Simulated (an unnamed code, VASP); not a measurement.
# B12W: VASP beside the unnamed code

```
CELL_PARAMETERS angstrom
0.00000 4.05455 4.05455
4.05455 0.00000 4.05455
4.05455 4.05455 0.00000
ATOMIC_POSITIONS crystal
B 0.09880 0.40120 0.40120
B 0.40120 0.09880 0.09880
B 0.40120 0.09880 0.40120
B 0.09880 0.40120 0.09880
B 0.40120 0.40120 0.09880
B 0.09880 0.09880 0.40120
B 0.90120 0.59880 0.59880
B 0.59880 0.90120 0.90120
B 0.59880 0.90120 0.59880
B 0.90120 0.59880 0.90120
B 0.59880 0.59880 0.90120
B 0.90120 0.90120 0.59880
W 0.00000 0.00000 0.00000
```

Alike in both runs: functional PBE; k mesh 4 × 4 × 4; occupations gaussian, width 0.1 eV; no spin polarisation.

The unnamed code relaxed the structure, and its values are those at the end. VASP's run is a single point on that final structure, the one shown.

```csv
,VASP,unnamed code
version,VASP 6.6.1,unnamed code
potentials or method,"VASP PAW PBE potentials, release 64 (B, W_sv)","scalar-relativistic, plane waves, PAW"
plane-wave cutoff (eV),520,420
valence electrons in the cell,50,50
```

The unnamed code gave:

| Property | Result |
| --- | --- |
| gap on the k mesh at the Fermi level (eV) | none |
| pressure (GPa) | 0.1 |
| rms of the force components (eV/Å) | 0.001 |

**Question.** Estimate VASP's values.

**Answer.** gap on the k mesh at the Fermi level (eV): none; pressure (GPa): 0.2; rms of the force components (eV/Å): 0.012.

A gap of «none» marks a metal or a gap that the smearing closes.

Neither program's run includes spin-orbit coupling.

Time and hardware:

- unnamed code: 38 s of wall time on 1 thread of an Intel Xeon at 2.7 GHz, started by `dft run input.yaml --threads 1 --pin off --max-ram 2560MiB --backend cpu --events-out ev --progress --plain --runs-dir out`.

Each run was timed once on a host shared with other jobs, which can slow it. The unnamed code's time covers its whole relaxation, of 9 steps. The unnamed code was a development build.
